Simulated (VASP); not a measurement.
Set up this calculation in VASP 6.6.1, as the native input.

```yaml
Task: single point
Functional: PBEsol
Potentials_or_basis: VASP PAW PBE potentials, release 64 (P)
Cutoff: 500 eV
k_mesh: 16 × 16 × 16
Occupations: fermi-dirac, width 0.03 eV
Spin: no spin polarisation
Dipole_correction: no
Further_INCAR_settings: ALGO = Normal; EDIFF = 1e-06; NBANDS = 8
```

The structure of P lies in POSCAR:

```
P
1.0
   -1.5275947217      1.5275947217      1.5275947217
    1.5275947217     -1.5275947217      1.5275947217
    1.5275947217      1.5275947217     -1.5275947217
P
1
Direct
    0.0000000000      0.0000000000      0.0000000000
```

This isn't the form of P at room conditions, which is orthorhombic.

These files were run (other wordings do the same):

INCAR

```
SYSTEM = P
PREC = Accurate
ENCUT = 500
EDIFF = 1E-6
ISMEAR = -1
SIGMA = 0.03
LREAL = .FALSE.
LASPH = .TRUE.
NELM = 120
ALGO = Normal
ISIF = 2
LWAVE = .FALSE.
LCHARG = .TRUE.
GGA = PS
LELF = .TRUE.
LVHAR = .TRUE.
NBANDS = 8
GGA_COMPAT = .FALSE.
```

KPOINTS

```
Automatic mesh
0
G
  16 16 16
  0 0 0
```

Potentials or basis: VASP PAW PBE potentials, release 64 (P).

The run is started by

```sh
$ cat potpaw_PBE.64/P/POTCAR > POTCAR
$ mpirun -np 1 vasp_std > vasp.out
```

It gave:

- Pressure: -3.9 GPa
- Band gap on the k mesh: zero (an odd number of electrons rules out a gap without spin polarisation)

Caveat: the cell stands under tension; the PAW data sets were made with another functional, which shifts forces and pressure a little; an odd number of electrons without spin polarisation forces a metal; a magnetic or distorted state may lie lower.

Run time: 9.6 s on 1 thread of Intel Xeon 8481C, on a shared host, peak memory 0.13 GiB.
